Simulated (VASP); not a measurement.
AlN: G0W0 quasiparticle levels with LDA

Crystal: AlN.

```
Al N
1.0
     2.83285    0.00000    0.00000
    -1.41643    2.45332    0.00000
     0.00000    0.00000    4.84101
Al N
2 2
Direct
  0.00000 0.00000 0.00000
  0.00000 0.00000 0.50000
  0.33333 0.66667 0.25000
  0.66667 0.33333 0.75000
```

```yaml
Program: VASP 6.6.1
Task: G0W0 quasiparticle levels
Functional: LDA
Potentials_or_basis: VASP PAW LDA potentials, release 64 (Al_GW, N_GW)
Cutoff: 500 eV
k_mesh: 6 × 6 × 4
Occupations: gaussian, width 0.01 eV
Spin: no spin polarisation
Dipole_correction: no
GW_scheme: G0W0
GW_iterations: 1
Cutoff_of_the_response_function: 60
Frequency_points: 48
Empty_bands: 44
Further_INCAR_settings: ALGO = EVGW0; EDIFF = 1e-08; NBANDS = 52
```

| Property | Result |
| --- | --- |
| Quasiparticle gap | 6.15 eV |
| Least direct quasiparticle gap | 6.49 eV |
| Band gap of the starting levels on the mesh | 4.90 eV |
| Least direct gap of the starting levels on the mesh | 5.26 eV |

Run time: 6.1 min on 1 thread of Intel Xeon 8259CL, on a shared host, peak memory 0.46 GiB.

Caveat: the k points lie up to 0.43 Å⁻¹ apart; bands, screening cutoff and mesh are small and nothing is extrapolated, so the quasiparticle values aren't converged.
